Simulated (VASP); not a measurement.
# Cl (I4/mmm) in VASP: further runs

The runs below take Cl through single point, with PBEsol.

All numbers are computed with VASP 6.6.1; they aren't measurements. Logs are shortened: lines on timing, memory, paths and dates and some standing lists are left out, and cuts for length are marked.

## (1) The cell of the first run

The structure is tetragonal, space group I4/mmm (No. 139). The conventional cell has a = 2.574 Å, b = 2.574 Å, c = 7.070 Å, α = 90.00°, β = 90.00°, γ = 90.00°. Cl (site symmetry 4/mmm) has 4 Cl at 2.57 Å within 3.4 Å.

## (2) Single point, PBEsol

File INCAR:

```
PREC = Accurate
ENCUT = 500
EDIFF = 1E-6
ISMEAR = 0
SIGMA = 0.1
LREAL = F
LASPH = T
NELM = 120
ALGO = Normal
ISIF = 2
LWAVE = F
LCHARG = F
GGA = PS
NBANDS = 10
GGA_COMPAT = F
```

File KPOINTS:

```
Automatic mesh
0
Gamma
  8 8 8
```

File POSCAR:

```
Cl
1.0
   -1.2871560516      1.2871560516      3.5350894162
    1.2871560516     -1.2871560516      3.5350894162
    1.2871560516      1.2871560516     -3.5350894162
Cl
1
Direct
    0.0000000000      0.0000000000      0.0000000000
```

Potentials or basis: VASP PAW PBE potentials, release 64 (Cl).

Started as:

```console
$ cat potpaw_PBE.64/Cl/POTCAR > POTCAR
$ mpirun -np 1 vasp_std > vasp.out
```

OUTCAR:

```text
PREC = Accurate
   ENCUT = 500
   EDIFF = 1E-6
   ISMEAR = 0
   LREAL = F
   LASPH = T
   NELM = 120
   ISIF = 2
   GGA = PS

 ion  position               nearest neighbor table
   1  0.000  0.000  0.000-

  LATTYP: Found a body centered tetragonal cell.
 ALAT       =     2.5743121032
 C/A-ratio  =     2.7464342119

  Lattice vectors:

 A1 = (  -1.2871560516,   1.2871560516,   3.5350894162)
 A2 = (   1.2871560516,  -1.2871560516,   3.5350894162)
 A3 = (   1.2871560516,   1.2871560516,  -3.5350894162)

Analysis of symmetry for initial positions (statically):
=====================================================================
 Subroutine PRICEL returns:
 Original cell was already a primitive cell.

 Routine SETGRP: Setting up the symmetry group for a
 body centered tetragonal supercell.

 Subroutine GETGRP returns: Found 16 space group operations
 (whereof 16 operations were pure point group operations)
 out of a pool of 16 trial point group operations.

The static configuration has the point symmetry D_4h.

Analysis of symmetry for dynamics (positions and initial velocities):
=====================================================================
 Subroutine PRICEL returns:
 Original cell was already a primitive cell.

 Routine SETGRP: Setting up the symmetry group for a
 body centered tetragonal supercell.

 Subroutine GETGRP returns: Found 16 space group operations
 (whereof 16 operations were pure point group operations)
 out of a pool of 16 trial point group operations.

The dynamic configuration has the point symmetry D_4h.

 Subroutine INISYM returns: Found 16 space group operations
 (whereof 16 operations are pure point group operations),
 and found     1 'primitive' translations

----------------------------------------------------------------------------------------

                                     Primitive cell

  volume of cell :      23.4273

  direct lattice vectors                    reciprocal lattice vectors
    -1.287156052  1.287156052  3.535089416     0.000000000  0.388453288  0.141439138
     1.287156052 -1.287156052  3.535089416     0.388453288  0.000000000  0.141439138
     1.287156052  1.287156052 -3.535089416     0.388453288  0.388453288  0.000000000

  length of vectors
     3.976229191  3.976229191  3.976229191     0.413401725  0.413401725  0.549355908

  position of ions in fractional coordinates (direct lattice)
     0.000000000  0.000000000  0.000000000

  ion indices of the primitive-cell ions
   primitive index   ion index
                 1           1

----------------------------------------------------------------------------------------

 KPOINTS: Automatic mesh

Automatic generation of k-mesh.
 Grid dimensions read from file:
 generate k-points for:    8    8    8

 Generating k-lattice:

  Cartesian coordinates                     Fractional coordinates (reciprocal lattice)
     0.000000000  0.048556661  0.017679892     0.125000000  0.000000000 -0.000000000
     0.048556661  0.000000000  0.017679892     0.000000000  0.125000000 -0.000000000
     0.048556661  0.048556661  0.000000000     0.000000000  0.000000000  0.125000000

  Length of vectors
     0.051675216  0.051675216  0.068669488

  Shift w.r.t. Gamma in fractional coordinates (k-lattice)
     0.000000000  0.000000000  0.000000000

 Subroutine IBZKPT returns following result:
 ===========================================

 Found     59 irreducible k-points:

 Following reciprocal coordinates:
            Coordinates               Weight
  0.000000  0.000000  0.000000      1.000000
  0.125000 -0.000000  0.000000      8.000000
  0.250000 -0.000000  0.000000      8.000000
  0.375000 -0.000000  0.000000      8.000000
  0.500000 -0.000000  0.000000      4.000000
  0.125000  0.125000  0.000000      8.000000
[... 16 lines left out ...]
  0.250000  0.125000  0.125000     16.000000
  0.375000  0.125000  0.125000      8.000000
 [... further k-points ...]
   k-points           NKPTS =     59   k-points in BZ     NKDIM =     59   number of bands    NBANDS=     10
   number of dos      NEDOS =    301   number of ions     NIONS =      1
   total plane-waves  NPLWV =  27000
   dimension x,y,z NGX =    30 NGY =   30 NGZ =   30
   dimension x,y,z NGXF=    60 NGYF=   60 NGZF=   60
   ions per type =               1
   NGX,Y,Z   is equivalent  to a cutoff of  12.54, 12.54, 12.54 a.u.
   NGXF,Y,Z  is equivalent  to a cutoff of  25.09, 25.09, 25.09 a.u.
 SYSTEM =  unknown system
   PREC   = accura    normal or accurate (medium, high low for compatibility)
   ISTART =      0    job   : 0-new  1-cont  2-samecut
   ICHARG =      2    charge: 1-file 2-atom 10-const
   ISPIN  =      1    spin polarized calculation?
   LNONCOLLINEAR =      F non collinear calculations
   LSORBIT =      F    spin-orbit coupling
   LASPH  =      T    aspherical Exc in radial PAW
   ENCUT  =  500.0 eV  36.75 Ry    6.06 a.u.   7.25  7.25  7.25*2*pi/ulx,y,z
   NELM   =    120;   NELMIN=  2; NELMDL= -5     # of ELM steps
   EDIFF  = 0.1E-05   stopping-criterion for ELM
   LREAL  =      F    real-space projection
[... 7 lines left out ...]
   TEBEG  =    0.0;   TEEND  =   0.0 temperature during run
   PSTRESS=    0.0 pullay stress
   NELECT =       7.0000    total number of electrons
   NUPDOWN=      -1.0000    fix difference up-down
   EMIN   =  10.00;   EMAX   =-10.00  energy-range for DOS
   EFERMI =   0.00;   METHOD = LEGACY
   ISMEAR =     0;   SIGMA  =   0.10  broadening in eV -4-tet -1-fermi 0-gaus
   EFERMI_NEDOS =   21; number of points for ismear=-14 and -15
   IALGO  =     38    algorithm
   IMIX   =      4    mixing-type and parameters
     AMIX     =   0.40;   BMIX     =  1.00
     AMIX_MAG =   1.60;   BMIX_MAG =  1.00
  volume/ion in A,a.u.               =      23.43       158.10
  Fermi-wavevector in a.u.,A,eV,Ry     =   1.094460  2.068230 16.297641  1.197843
  Thomas-Fermi vector in A             =   2.230765
   LORBIT       =      0    0 simple, 1 ext, 2 COOP (PROOUT), +10 PAW based schemes
   GGA     = PS    functional components
   LHFCALC =     F    Hartree Fock is set to
   AEXX    =    0.0000 exact exchange contribution
   IVDW    =     0    specifies the selected vdW correction
   LEPSILON=     F    determine dielectric tensor
   LRPA    =     F    only Hartree local field effects (RPA)
 non-spin polarized calculation
 Gauss-broadening in eV      SIGMA  =   0.10
  energy-cutoff  :      500.00
  volume of cell :       23.43
 maximum number of plane-waves:       612
 NGX is ok and might be reduce to    30

 number of electron       7.0000000 magnetization

 Free energy of the ion-electron system (eV)
  ---------------------------------------------------
  ext. energy  EPLUGINS =         0.00000000
  ---------------------------------------------------
  free energy    TOTEN  =        -1.66328446 eV

  energy without entropy =       -1.65674991  energy(sigma->0) =       -1.66001719

 E-fermi :   1.7190     XC(G=0):  -8.9691

 val. band max:        1.7050215915   @ k =  -0.2500  -0.3750   0.1250
 cond. band min:       1.7358610299   @ k =   0.2500   0.1250   0.0000
 fundamental gap:      0.0308394384
 Fermi energy:         1.7190261398

 k-point     1 :       0.0000    0.0000    0.0000
  band No.  band energies     occupation
      1     -15.1277      2.00000
      2      -1.2960      2.00000
      3       2.6996      0.00000
      4       2.6996      0.00000
      5       7.5818      0.00000
      6      12.2853      0.00000
      7      13.7348      0.00000
      8      19.8364      0.00000
      9      19.8364      0.00000
     10      20.9014      0.00000

 k-point     2 :       0.1250   -0.0000    0.0000
  band No.  band energies     occupation
      1     -14.8874      2.00000
      2      -1.2082      2.00000
      3       1.1936      2.00000
      4       2.8259      0.00000
      5       8.1031      0.00000
      6      13.0398      0.00000
      7      15.0989      0.00000
      8      16.5158      0.00000
      9      20.1272      0.00000
     10      22.7180      0.00000

 k-point     3 :       0.2500   -0.0000    0.0000
  band No.  band energies     occupation
      1     -14.2247      2.00000
      2      -1.5633      2.00000
      3      -0.9110      2.00000
      4       3.1517      0.00000
      5       9.3401      0.00000
      6      13.3768      0.00000
      7      13.8728      0.00000
      8      18.5777      0.00000
      9      20.7945      0.00000
     10      21.2034      0.00000

 k-point     4 :       0.3750   -0.0000    0.0000
  band No.  band energies     occupation
      1     -13.3808      2.00000
      2      -3.8562      2.00000
      3      -0.5757      2.00000
      4       3.5132      0.00000
      5       9.5043      0.00000
      6      13.2733      0.00000
      7      14.7555      0.00000
      8      19.0828      0.00000
      9      19.3774      0.00000
     10      21.9690      0.00000

 k-point     5 :       0.5000   -0.0000    0.0000
  band No.  band energies     occupation
      1     -12.9387      2.00000
      2      -4.8106      2.00000
      3      -0.3944      2.00000
      4       3.6757      0.00000
      5       8.9441      0.00000
      6      15.1717      0.00000
      7      15.4002      0.00000
      8      17.0263      0.00000
      9      18.3719      0.00000
     10      21.8341      0.00000

 k-point     6 :       0.1250    0.1250    0.0000
  band No.  band energies     occupation
      1     -14.6349      2.00000
      2      -1.2477      2.00000
      3       1.2909      2.00000
      4       1.3919      2.00000
      5       8.8628      0.00000
      6      14.5803      0.00000
      7      15.4053      0.00000
      8      16.7274      0.00000
      9      17.5140      0.00000
     10      21.9578      0.00000

 k-point     7 :       0.2500    0.1250    0.0000
  band No.  band energies     occupation
      1     -13.9679      2.00000
      2      -1.4333      2.00000
      3      -0.9429      2.00000
      4       1.7359      0.81182
      5      10.0187      0.00000
      6      14.2066      0.00000
      7      15.4218      0.00000
      8      17.6648      0.00000
      9      18.1853      0.00000
     10      20.3778      0.00000

 k-point     8 :       0.3750    0.1250    0.0000
  band No.  band energies     occupation
      1     -13.1328      2.00000
      2      -3.6763      2.00000
      3      -0.5617      2.00000
      4       2.1855      0.00000
      5       9.8559      0.00000
      6      14.2313      0.00000
      7      15.6618      0.00000
      8      17.2171      0.00000
      9      18.5572      0.00000
     10      20.4805      0.00000

 k-point     9 :       0.5000    0.1250    0.0000
  band No.  band energies     occupation
      1     -12.7143      2.00000
      2      -4.6051      2.00000
      3      -0.2236      2.00000
      4       2.3994      0.00000
      5       9.3417      0.00000
      6      14.0691      0.00000
      7      15.9923      0.00000
      8      16.9462      0.00000
      9      18.0852      0.00000
     10      20.7129      0.00000
[... 118 lines left out ...]
 k-point    19 :       0.5000    0.3750    0.0000
  band No.  band energies     occupation
      1     -11.3134      2.00000
      2      -3.3979      2.00000
      3      -2.1833      2.00000
      4       0.7919      2.00000
      5       8.7621      0.00000
      6      11.4405      0.00000
      7      14.4487      0.00000
      8      16.5392      0.00000
      9      19.0457      0.00000
     10      21.2502      0.00000

 k-point    20 :      -0.3750    0.3750    0.0000
  band No.  band energies     occupation
      1     -11.7564      2.00000
      2      -2.4998      2.00000
      3      -2.4456      2.00000
      4       0.7287      2.00000
      5       9.5347      0.00000
      6      12.1772      0.00000
      7      13.7103      0.00000
      8      14.1355      0.00000
      9      20.7386      0.00000
     10      22.4541      0.00000

 k-point    21 :       0.5000    0.5000    0.0000
  band No.  band energies     occupation
      1     -10.9054      2.00000
      2      -3.1629      2.00000
      3      -2.9848      2.00000
      4       1.0610      2.00000
      5       7.8409      0.00000
      6      11.5138      0.00000
      7      14.7497      0.00000
      8      17.8002      0.00000
      9      17.8447      0.00000
     10      18.9479      0.00000

 k-point    22 :       0.1250    0.1250    0.1250
  band No.  band energies     occupation
      1     -13.3603      2.00000
      2      -0.9206      2.00000
      3      -0.8569      2.00000
      4      -0.2591      2.00000
      5      10.3611      0.00000
      6      13.9738      0.00000
      7      14.4242      0.00000
      8      15.3637      0.00000
      9      19.5418      0.00000
     10      20.7470      0.00000

 k-point    23 :       0.2500    0.1250    0.1250
  band No.  band energies     occupation
      1     -12.5305      2.00000
      2      -3.1261      2.00000
      3      -0.3321      2.00000
      4       0.0910      2.00000
      5      10.6515      0.00000
      6      11.9828      0.00000
      7      14.1566      0.00000
      8      16.6326      0.00000
      9      20.0762      0.00000
     10      21.4337      0.00000

 k-point    24 :       0.3750    0.1250    0.1250
  band No.  band energies     occupation
      1     -12.0967      2.00000
      2      -4.0584      2.00000
      3      -0.0520      2.00000
      4       0.2540      2.00000
      5      10.1987      0.00000
      6      11.2411      0.00000
      7      15.1893      0.00000
      8      17.3203      0.00000
      9      19.5942      0.00000
     10      21.0763      0.00000

 [... further k-points ...]

------------------------ aborting loop because EDIFF is reached ----------------------------------------

  FORCE on cell =-STRESS in cart. coord.  units (eV):
  Direction    XX          YY          ZZ          XY          YZ          ZX
  --------------------------------------------------------------------------------------
  -------------------------------------------------------------------------------------
  Total       -0.0008726     -0.0008726      0.0006888      0.0000000     -0.0000000      0.0000000
  in kB       -0.0596740     -0.0596740      0.0471047      0.0000000     -0.0000000      0.0000000
  external PRESSURE =      -0.0240811 kB  Pullay stress =       0.0000000 kB

 VOLUME and BASIS-vectors are now :
 -----------------------------------------------------------------------------
  energy-cutoff  :      500.00
  volume of cell :       23.43
      direct lattice vectors                 reciprocal lattice vectors
    -1.287156052  1.287156052  3.535089416     0.000000000  0.388453288  0.141439138
     1.287156052 -1.287156052  3.535089416     0.388453288  0.000000000  0.141439138
     1.287156052  1.287156052 -3.535089416     0.388453288  0.388453288  0.000000000

 POSITION                                       TOTAL-FORCE (eV/Angst)
 -----------------------------------------------------------------------------------
      0.00000      0.00000      0.00000         0.000000      0.000000     -0.000000
 -----------------------------------------------------------------------------------
    total drift:                               -0.000000     -0.000000      0.000000

  FREE ENERGIE OF THE ION-ELECTRON SYSTEM (eV)
  ---------------------------------------------------
  free  energy   TOTEN  =        -1.6632844649 eV

  energy  without entropy=       -1.6567499051  energy(sigma->0) =       -1.66001719
```

Run time: 13 s. Hardware: 1 thread of Intel Xeon 8481C, shared host; peak memory 0.16 GiB.

Results:

```yaml
Free_energy: -1.6633 eV
Pressure: 0.0 GPa
Band_gap_on_the_k_mesh: zero (an odd number of electrons rules out a gap without spin polarisation)
```

Caveat: the PAW data sets were made with another functional, which shifts forces and pressure a little; an odd number of electrons without spin polarisation forces a metal; a magnetic or distorted state may lie lower.

(Continued in part 2 of 2.)

The gap in the log of VASP goes by the Fermi energy; the results here count the filled bands.